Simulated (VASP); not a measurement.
Write the native input for VASP 6.6.1 that does the following.

```
Task                    : single point
Functional              : PBEsol
Potentials or basis     : VASP PAW PBE potentials, release 64 (Zn)
Cutoff                  : 520 eV
k mesh                  : 16 × 8 × 1
Occupations             : fermi-dirac, width 0.05 eV
Spin                    : no spin polarisation
Dipole correction       : yes
k mesh for the DOS      : 24 × 12 × 1
Occupations for the DOS : tetrahedron
Further INCAR settings  : ALGO = Normal; EDIFF = 1e-06
```

The system is Zn, a slab with vacuum.

```
CELL_PARAMETERS angstrom
2.58974 0.00000 0.00000
0.00000 4.91584 0.00000
0.00000 0.00000 21.23320
ATOMIC_POSITIONS crystal
Zn 0.75000 0.75000 0.37677
Zn 0.25000 0.25000 0.41198
Zn 0.25000 0.75000 0.48240
Zn 0.75000 0.25000 0.51760
Zn 0.75000 0.75000 0.58802
Zn 0.25000 0.25000 0.62323
```

These files were run (other wordings do the same):

POSCAR

```
Zn
1.0
    2.5897393325      0.0000000000      0.0000000000
    0.0000000000      4.9158409014      0.0000000000
    0.0000000000      0.0000000000     21.2332000000
Zn
6
Direct
    0.7500000000      0.7500000000      0.3767695529
    0.2500000000      0.2500000000      0.4119782523
    0.2500000000      0.7500000000      0.4823956503
    0.7500000000      0.2500000000      0.5176043497
    0.7500000000      0.7500000000      0.5880217477
    0.2500000000      0.2500000000      0.6232304471
```

INCAR.step1

```
  PREC = Accurate
  ENCUT = 520
  EDIFF = 1E-6
  ISMEAR = -1
  SIGMA = 0.05
  LREAL = False
  LASPH = True
  NELM = 80
  ALGO = Normal
  ISIF = 2
  LWAVE = False
  LCHARG = True
  LDIPOL = True
  IDIPOL = 3
  DIPOL = 0.5 0.5 0.500
  GGA = PS
  NBANDS = 45
```

KPOINTS.step1

```
regular mesh
0
Gamma
  16 8 1
```

INCAR.step2

```
  PREC = Accurate
  ENCUT = 520
  EDIFF = 1E-6
  ISMEAR = -5
  SIGMA = 0.05
  LREAL = False
  LASPH = True
  NELM = 80
  ALGO = Normal
  ISIF = 2
  LWAVE = False
  LCHARG = False
  LDIPOL = True
  IDIPOL = 3
  DIPOL = 0.5 0.5 0.500
  GGA = PS
  LORBIT = 11
  NEDOS = 2001
  ICHARG = 11
```

KPOINTS.step2

```
regular mesh
0
Gamma
  24 12 1
```

Potentials or basis: VASP PAW PBE potentials, release 64 (Zn).

Launch:

```console
$ cat potpaw_PBE.64/Zn/POTCAR > POTCAR
$ cp INCAR.step1 INCAR
$ cp KPOINTS.step1 KPOINTS
$ mpirun -np 1 vasp_std > vasp.out
$ cp INCAR.step2 INCAR
$ cp KPOINTS.step2 KPOINTS
$ mpirun -np 1 vasp_std > vasp.out
```

Results of the run:

* Valence electrons inside the program's atomic spheres: Zn 10.72, 10.75, 10.83 (each value once)

Run time: 12 min on 1 thread of AMD EPYC 9R45 96-Core Processor (Zen 5), with other jobs on the host, peak memory 0.8 GiB.
